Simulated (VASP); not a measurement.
# PbF2: single point with PBE

The system is PbF2.

```
Pb F
1.0
     0.00000    2.95795    2.95795
     2.95795    0.00000    2.95795
     2.95795    2.95795    0.00000
Pb F
1 2
Direct
  0.00000 0.00000 0.00000
  0.75000 0.75000 0.75000
  0.25000 0.25000 0.25000
```

```json
{
 "Program": "VASP 6.6.1",
 "Task": "single point",
 "Functional": "PBE",
 "Potentials or basis": "VASP PAW PBE potentials, release 64 (Pb_d, F)",
 "Cutoff": "600 eV",
 "k mesh": "6 × 6 × 6",
 "Occupations": "gaussian, width 0.1 eV",
 "Spin": "no spin polarisation"
}
```

* Pressure: 2.9 GPa
* Band gap on the k mesh: 4.44 eV (least direct gap 4.56 eV)

Levels at points of the mesh, in eV from the valence-band top:
```
           k point  band 11  band 12  band 13  band 14  band 15  band 16  band 17  band 18
(0.00, 0.00, 0.00)    -2.49    -1.99    -1.99    -1.99     6.81     6.81     6.81    10.68
(0.50, 0.00, 0.00)    -2.70    -2.16    -2.16    -0.01     5.05     7.71     7.71    13.25
(0.50, 0.50, 0.00)    -1.57    -1.57    -1.57    -0.12     4.44     7.94     7.94     8.97
```

It took 39 s on 1 thread of Intel Xeon 8481C (shared host), peak memory 0.2 GiB.

Caveat: spin-orbit coupling is left out, which moves the levels of the heavy elements. A k mesh can miss the band edges.
